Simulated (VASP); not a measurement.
Crystal: MnSb.

```
Sb Mn
1.0
     0.00000    2.79502    2.79502
     2.79502    0.00000    2.79502
     2.79502    2.79502    0.00000
Sb Mn
1 1
Direct
  0.50000 0.50000 0.50000
  0.00000 0.00000 0.00000
```

```yaml
Program: VASP 6.6.1
Task: relaxation of cell and atoms
Functional: r2SCAN
Potentials_or_basis: VASP PAW PBE potentials, release 64 (Sb, Mn_pv)
Cutoff: 600 eV
k_mesh: 8 × 8 × 8
Occupations: fermi-dirac, width 0.05 eV
Spin: collinear spin, ferromagnetic start
Starting_moments: "[0.0, 4.0] μB"
Hubbard_terms: Mn d U = 5.0 eV
```

At the start: pressure 8.8 GPa; volume 21.83 Å³/atom.

Q: How do energy, volume and symmetry change on relaxing?

A: Over 4 steps the energy falls by 72.6 meV/atom and the volume is 24.86 Å³/atom (+13.9 %); space group Fm-3m (No. 225, to 0.1 Å) before and after; moment 4.16 μB per cell.

Step by step:
```tsv
step	energy change (eV)	largest force (eV/Å)	pressure (GPa)	volume (Å³)
1	0.0000	0.0000	8.81	43.67
2	-0.1331	0.0000	-1.87	51.71
3	-0.1452	0.0000	0.10	49.61
4	-0.1452	0.0000	-0.03	49.73
```

Final structure:
```
Sb Mn
1.0
     0.00000    2.91874    2.91874
     2.91874    0.00000    2.91874
     2.91874    2.91874    0.00000
Sb Mn
1 1
Direct
  0.50000 0.50000 0.50000
  0.00000 0.00000 0.00000
```

Caveat: the PAW data sets were made with another functional, which shifts forces and pressure a little; a cell with one magnetic atom can't hold antiferromagnetic order, which such compounds often take; the U is typed as a test and isn't derived for this compound.

The r2SCAN+U cell relaxation behind this (2 atoms in its input) needed 3.8 min on one MPI rank of Intel Xeon 6975P-C (Granite Rapids). The command was `mpirun -np 1 vasp_std > vasp.out`. The host was shared, so the time is rough.
